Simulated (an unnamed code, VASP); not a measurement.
## One calculation of SnO, two programs

```
Sn O
1.0
     1.81035    1.04521    7.84391
    -1.81035    1.04521    7.84391
     0.00000   -2.09041    7.84391
Sn O
2 2
Cartesian
  0.0000 0.0000 1.7572
  0.0000 0.0000 21.3417
  0.0000 0.0000 -0.2346
  0.0000 0.0000 5.1392
```

Alike in both runs: functional PBE; k mesh 6 × 6 × 6; occupations gaussian, width 0.1 eV; no spin polarisation.

The unnamed code relaxed the structure, and its values are those at the end. VASP's run is a single point on that final structure, the one shown.

|  | VASP | unnamed code |
| --- | --- | --- |
| version | VASP 6.6.1 | unnamed code |
| potentials or method | VASP PAW PBE potentials, release 64 (Sn_d, O) | scalar-relativistic, plane waves, PAW |
| plane-wave cutoff (eV) | 520 | 420 |
| valence electrons in the cell | 40 | 40 |

VASP gave:

| Property | Result |
| --- | --- |
| gap on the k mesh at the Fermi level (eV) | 0.06 |
| least direct gap on the mesh (eV) | 0.06 |
| pressure (GPa) | 0.2 |
| rms of the force components (eV/Å) | 0.020 |

Task: What did the unnamed code give for the same quantities?

Result: gap on the k mesh at the Fermi level (eV): 0.06; least direct gap on the mesh (eV): 0.06; pressure (GPa): 0.0; rms of the force components (eV/Å): 0.003.

The functional is the same, so the differences come from potentials, cutoffs and numerics.

How long it took:

- unnamed code: 36 s of wall time on 1 thread of an Intel Xeon 6975P-C (Granite Rapids), started by `dft run input.yaml --threads 1 --pin off --max-ram 2560MiB --backend cpu --events-out ev --progress --plain --runs-dir out`.

Each run was timed once on a host shared with other jobs, which can slow it. The unnamed code's time covers its whole relaxation, of 13 steps. The unnamed code was a development build. These times show the scale of the cost.
